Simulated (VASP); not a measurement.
A run of VASP 6.6.1:

The input INCAR:

```
SYSTEM = CO2
PREC = Accurate
ENCUT = 600
EDIFF = 1E-6
ISMEAR = 0
SIGMA = 0.1
LREAL = .False.
LASPH = .True.
NELM = 100
ALGO = Normal
ISIF = 3
LWAVE = .False.
LCHARG = .False.
GGA = PE
IBRION = 2
NSW = 80
EDIFFG = -0.05
PSTRESS = 386.0
```

Contents of KPOINTS:

```
regular mesh
0
Gamma
  8 8 8
  0 0 0
```

The input POSCAR:

```
CO2
1.0
   -1.7759000000      1.7759000000      2.9592000000
    1.7759000000     -1.7759000000      2.9592000000
    1.7759000000      1.7759000000     -2.9592000000
C O
2 4
Direct
    0.0000000000      0.0000000000      0.0000000000
    0.7500000000      0.2500000000      0.5000000000
    0.3750000000      0.3390000000      0.4640000000
    0.6610000000      0.1250000000      0.0360000000
    0.8750000000      0.9110000000      0.5360000000
    0.0890000000      0.6250000000      0.9640000000
```

Potentials or basis: VASP PAW PBE potentials, release 64 (C, O).

Command:

```console
$ cat potpaw_PBE.64/C/POTCAR potpaw_PBE.64/O/POTCAR > POTCAR
$ mpirun -np 1 vasp_std > vasp.out
```

Hardware: 1 thread of Intel(R) Xeon(R) 6975P-C (Granite Rapids) (shared host).

Q: How long does it take, and how much memory?

A: It took 100 s on 1 thread of Intel(R) Xeon(R) 6975P-C (Granite Rapids), on a shared host, peak memory 0.19 GiB. Counts: scf iterations 67, k points 59, ion steps 9.
